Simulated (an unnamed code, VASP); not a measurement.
YTl4P: VASP beside the unnamed code

```
CELL_PARAMETERS angstrom
5.80913 0.00000 0.00000
-2.90456 5.03085 0.00000
0.00000 0.00000 5.83905
ATOMIC_POSITIONS crystal
Y 0.00000 0.00000 0.50000
Tl 0.33333 0.66667 0.75263
Tl 0.66667 0.33333 0.75263
Tl 0.66667 0.33333 0.24737
Tl 0.33333 0.66667 0.24737
P 0.00000 0.00000 0.00000
```

Alike in both runs: functional PBE; k mesh 3 × 3 × 3; occupations gaussian, width 0.2 eV; no spin polarisation.

The unnamed code relaxed the structure, and its values are those at the end. VASP's run is a single point on that final structure, the one shown.

|  | VASP | unnamed code |
| --- | --- | --- |
| version | VASP 6.6.1 | unnamed code |
| potentials or method | VASP PAW PBE potentials, release 64 (Y_sv, Tl_d, P) | scalar-relativistic, plane waves, PAW |
| plane-wave cutoff (eV) | 500 | 420 |
| valence electrons in the cell | 68 | 68 |

The unnamed code gave:

- gap on the k mesh at the Fermi level (eV): none
- pressure (GPa): -0.2
- rms of the force components (eV/Å): 0.006

Question: Estimate VASP's values.

Answer: gap on the k mesh at the Fermi level (eV): none; pressure (GPa): -0.3; rms of the force components (eV/Å): 0.006.

A gap of «none» marks a metal or a gap that the smearing closes. With one functional, cell and mesh, what is left measures potentials, basis and numerics.

The k mesh is coarse, so the values compare programs but aren't converged. Spin-orbit coupling is off throughout.

Time and hardware:

|  | VASP | unnamed code |
| --- | --- | --- |
| wall time | not given | 16 s |
| run on | 1 core | 1 thread |
| processor | Intel Xeon 8259CL | Intel Xeon at 2.7 GHz |
| launch command | `mpirun -np 1 vasp_std > vasp.out` | `dft run input.yaml --threads 1 --pin off --max-ram 2560MiB --backend cpu --events-out ev --progress --plain --runs-dir out` |

Each run was timed once on a host shared with other jobs, which can slow it. The unnamed code's time covers its whole relaxation, of 4 steps. The unnamed code was a development build.
